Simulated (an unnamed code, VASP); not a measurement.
**One calculation of BiPt, two programs**

File INCAR:

```
SYSTEM = BiPt
ALGO = Normal ; EDIFF = 1E-8
ENCUT = 430 ; GGA_COMPAT = .FALSE.
ISIF = 2 ; ISMEAR = -1
LASPH = .TRUE. ; LCHARG = .FALSE.
LEFG = .TRUE. ; LREAL = .FALSE.
LWAVE = .FALSE. ; NBANDS = 41
NELM = 120 ; PREC = Accurate
SIGMA = 0.05
```

Contents of KPOINTS:

```
k-points
0
G
  9 9 6
  0 0 0
```

File POSCAR:

```
BiPt
1.0
    4.3717829954      0.0000000000      0.0000000000
   -2.1858914977      3.7860751338      0.0000000000
    0.0000000000      0.0000000000      5.5622451270
Bi Pt
2 2
Direct
    0.3333333333      0.6666666667      0.2500000000
    0.6666666667      0.3333333333      0.7500000000
    0.0000000000      0.0000000000      0.0000000000
    0.0000000000      0.0000000000      0.5000000000
```

Input for the unnamed code:

```yaml
crystal:
  lattice:
    - [4.3717829954, 0.0, 0.0]
    - [-2.1858914977, 3.7860751338, 0.0]
    - [0.0, 0.0, 5.562245127]
  atoms:
    - { symbol: Bi, position: [0.3333333333, 0.6666666667, 0.25] }
    - { symbol: Bi, position: [0.6666666667, 0.3333333333, 0.75] }
    - { symbol: Pt, position: [0.0, 0.0, 0.0] }
    - { symbol: Pt, position: [0.0, 0.0, 0.5] }
kpoints:
  mp_grid: { grid: [9, 9, 6] }
scf:
  occupations: { method: fermi_dirac, width: 0.05 }
hamiltonian:
  xc: lda
  pseudopotentials: { kind: paw }
output:
  forces: true
  stress: true
  eigenvalues: true
  efg: { contact_densities: true }
  write_density: true
  write_potential: true
  elf: true
  volumetric_format: npy
```

Change from the starting cell: volume scaled by 1.04, PAW files.

Alike in both runs: task electric field gradients; functional LDA; k mesh 9 × 9 × 6; occupations fermi-dirac, width 0.05 eV; no spin polarisation.

|  | VASP | unnamed code |
| --- | --- | --- |
| version | VASP 6.6.1 | unnamed code |
| potentials or method | VASP PAW LDA potentials, release 64 (Bi_d, Pt_sv_GW) | PAW with the unnamed code's default frozen-core files, scalar-relativistic |
| plane-wave cutoff (eV) | 430 | 420 |
| valence electrons in the cell | 66 | 66 |

The unnamed code gave:

| Item | Value |
| --- | --- |
| size of Vzz on the site where it differs most (V/Å²) | 102.7 |

**Question.** Which values does VASP return?

**Answer.** Size of Vzz on the site where it differs most (V/Å²): 163.1.

LDA's correlation is that of Perdew and Zunger in VASP and of Perdew and Wang (1992) in the unnamed code.

Neither program's run includes spin-orbit coupling.

Cost of the runs:

|  | unnamed code | VASP |
| --- | --- | --- |
| wall time | 14 s | not given |
| run on | 1 thread | 1 core |
| processor | Arm Neoverse V2 | Intel Xeon 6975P-C (Granite Rapids) |
| launch command | `dft run input.yaml --threads 1 --pin off --max-ram 4096MiB --backend cpu --events-out ev --progress --plain --runs-dir out` | `mpirun -np 1 vasp_std > vasp.out` |

Each run was timed once on a shared host, so it is rough. A time includes anything else that the run computed. The unnamed code was a development build.
